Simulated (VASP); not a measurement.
Write the native input for VASP 6.6.1 that does the following.

| Quantity | Value |
| --- | --- |
| Task | single point |
| Functional | PBE |
| Potentials or basis | VASP PAW PBE potentials, release 64 (Hf_pv, Cl) |
| Cutoff | 500 eV |
| k mesh | 3 × 3 × 3 |
| Occupations | gaussian, width 0.2 eV |
| Spin | no spin polarisation |
| Dipole correction | no |
| Further INCAR settings | ALGO = Normal; EDIFF = 1e-06; NBANDS = 40 |

The structure of Hf4Cl3 lies in POSCAR:

```
Hf4Cl3
1.0
    5.1272375000      0.0000000000      0.0000000000
    0.0000000000      5.1272375000      0.0000000000
    0.0000000000      0.0000000000      5.1272375000
Hf Cl
4 3
Direct
    0.0000000000      0.0000000000      0.0000000000
    0.5000000000      0.0000000000      0.5000000000
    0.5000000000      0.5000000000      0.0000000000
    0.0000000000      0.5000000000      0.5000000000
    0.5000000000      0.0000000000      0.0000000000
    0.0000000000      0.5000000000      0.0000000000
    0.0000000000      0.0000000000      0.5000000000
```

One way to write it, as run:

INCAR

```
ALGO = Normal
EDIFF = 1E-6
ENCUT = 500
GGA = PE
GGA_COMPAT = False
ISIF = 2
ISMEAR = 0
LASPH = True
LCHARG = True
LELF = True
LREAL = False
LVHAR = True
LWAVE = False
NBANDS = 40
NELM = 120
PREC = Accurate
SIGMA = 0.2
```

KPOINTS

```
k-points
0
Gamma
  3 3 3
```

Potentials or basis: VASP PAW PBE potentials, release 64 (Hf_pv, Cl).

Launch:

```sh
$ cat potpaw_PBE.64/Hf_pv/POTCAR potpaw_PBE.64/Cl/POTCAR > POTCAR
$ mpirun -np 1 vasp_std > vasp.out
```

It gave:

```json
{
  "Pressure": "-1.1 GPa",
  "Band gap on the k mesh": "zero (an odd number of electrons rules out a gap without spin polarisation)"
}
```

Caveat: the k points lie up to 0.41 Å⁻¹ apart, too coarse for converged energies and pressures of a metal; spin-orbit coupling is left out, which moves the levels of the heavy elements; an odd number of electrons without spin polarisation forces a metal; a magnetic or distorted state may lie lower.

It took 34 s on 1 thread of Intel Xeon 8481C, with other jobs on the host, peak memory 0.24 GiB.
